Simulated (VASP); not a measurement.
Write the native input for VASP 6.6.1 that does the following.

```yaml
Task: single point
Functional: HSE06
Potentials_or_basis: VASP PAW PBE potentials, release 64 (W_sv, Se)
Cutoff: 520 eV
k_mesh: 6 × 6 × 4
Occupations: gaussian, width 0.01 eV
Spin: no spin polarisation
Dipole_correction: no
Grid_for_exact_exchange_PRECFOCK: Normal
Further_INCAR_settings: ALGO = Normal; EDIFF = 1e-06; NBANDS = 20
Share_of_exact_exchange: 0.25
Screening_parameter: 0.2079 1/Å
```

The system is WSe2.

```
W Se
1.0
     3.16170    0.00000    0.00000
    -1.58085    2.73811    0.00000
     0.00000    0.00000    6.88900
W Se
1 2
Cartesian
  0.0000 0.0000 0.0000
  0.0000 1.8254 1.7083
  0.0000 1.8254 5.1807
```

This cell differs from its parent crystal: strain -4.1%.

These files were run (other wordings do the same):

POSCAR

```
WSe2
1.0
    3.1616982637      0.0000000000      0.0000000000
   -1.5808491319      2.7381110155      0.0000000000
    0.0000000000      0.0000000000      6.8890030931
W Se
1 2
Direct
    0.0000000000      0.0000000000      0.0000000000
    0.3333333333      0.6666666667      0.2479687316
    0.3333333333      0.6666666667      0.7520312684
```

INCAR.step1

```
PREC = Accurate
ENCUT = 520
EDIFF = 1E-5
ISMEAR = 0
SIGMA = 0.01
LREAL = False
LASPH = True
NELM = 100
ALGO = Normal
ISIF = 2
LWAVE = True
NBANDS = 20
GGA = PE
KPAR = 4
```

INCAR.step2

```
PREC = Accurate
ENCUT = 520
EDIFF = 1E-6
ISMEAR = 0
SIGMA = 0.01
LREAL = False
LASPH = True
NELM = 100
ALGO = Normal
ISIF = 2
LWAVE = False
LCHARG = True
GGA = PE
LHFCALC = True
HFSCREEN = 0.2079
PRECFOCK = Normal
LVHAR = True
NBANDS = 20
ISTART = 1
KPAR = 4
```

KPOINTS

```
regular mesh
0
Gamma
  6 6 4
```

Potentials or basis: VASP PAW PBE potentials, release 64 (W_sv, Se).

Command:

```sh
$ cat potpaw_PBE.64/W_sv/POTCAR potpaw_PBE.64/Se/POTCAR > POTCAR
$ cp INCAR.step1 INCAR
$ mpirun -np 4 vasp_std > vasp.out
$ cp INCAR.step2 INCAR
$ mpirun -np 4 vasp_std > vasp.out
```

It gave:

```json
{"Pressure": "8.1 GPa", "Largest force": "0.290 eV/Å", "Band gap on the k mesh": "1.55 eV (least direct gap 2.65 eV)"}
```

Caveat: the cell differs from its parent crystal (strain -4.1%); the stress differs along the axes, from 3 to 11 GPa; the PAW data sets were made with another functional, which shifts forces and pressure a little; spin-orbit coupling is left out, which moves the levels of the heavy elements; this functional lacks dispersion, which binds layers or chains, so the pressure and a relaxed spacing across them are unreliable.

It took 30 min on 4 MPI ranks on Intel(R) Xeon(R) Platinum 8259CL CPU @ 2.50GHz (Skylake/Cascade Lake), with other jobs on the host, peak memory 0.3 GiB a rank.
